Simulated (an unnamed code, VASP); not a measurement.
# One calculation of BiTe2, two programs

```
Te Bi
1.0
     4.38084    0.00000    0.00000
    -2.19042    3.79392    0.00000
     0.00000    0.00000   32.10777
Te Bi
4 2
Cartesian
  2.1904 1.2646 11.0000
  0.0000 2.5293 14.7397
  2.1904 1.2646 17.3681
  0.0000 2.5293 21.1078
  0.0000 0.0000 13.0162
  0.0000 0.0000 19.0915
```

Alike in both runs: task single point; functional PBEsol; k mesh 9 × 9 × 1; occupations gaussian, width 0.05 eV; no spin polarisation.

```csv
,VASP,unnamed code
version,VASP 6.6.1,unnamed code
potentials or method,"VASP PAW PBE potentials, release 64 (Te, Bi_d)","scalar-relativistic, plane waves, PAW"
plane-wave cutoff (eV),520,420
valence electrons in the cell,54,94
```

The unnamed code gave:

| Item | Value |
| --- | --- |
| gap on the k mesh at the Fermi level (eV) | none |
| rms of the force components (eV/Å) | 0.480 |
| work function, face that differs most (eV) | 5.65 |

Q: Estimate VASP's values.

A: gap on the k mesh at the Fermi level (eV): none; rms of the force components (eV/Å): 0.482; work function, face that differs most (eV): 5.66.

VASP's potentials were made for PBE, not for PBEsol. A gap of «none» marks a metal or a gap that the smearing closes. VASP's potentials hold 54 valence electrons a cell and the unnamed code's 94, so a difference there can come from the potentials and not from the codes. The unnamed code's warnings: xc potential rough in thin density.

Spin-orbit coupling is off throughout.

Cost of the runs:

|  | VASP | unnamed code |
| --- | --- | --- |
| wall time | not given | 65 s |
| run on | 1 core | 1 thread |
| processor | Intel Xeon 6975P-C (Granite Rapids) | AMD EPYC 7R43 (Zen 3) |
| launch command | `mpirun -np 1 vasp_std > vasp.out` | `dft run input.yaml --threads 1 --pin off --max-ram 2560MiB --backend cpu --events-out ev --progress --plain --runs-dir out` |

Each time is that of a single run on a host shared with other jobs, which can slow it. A time includes anything else that the run computed. The unnamed code was a development build. These times show the scale of the cost.
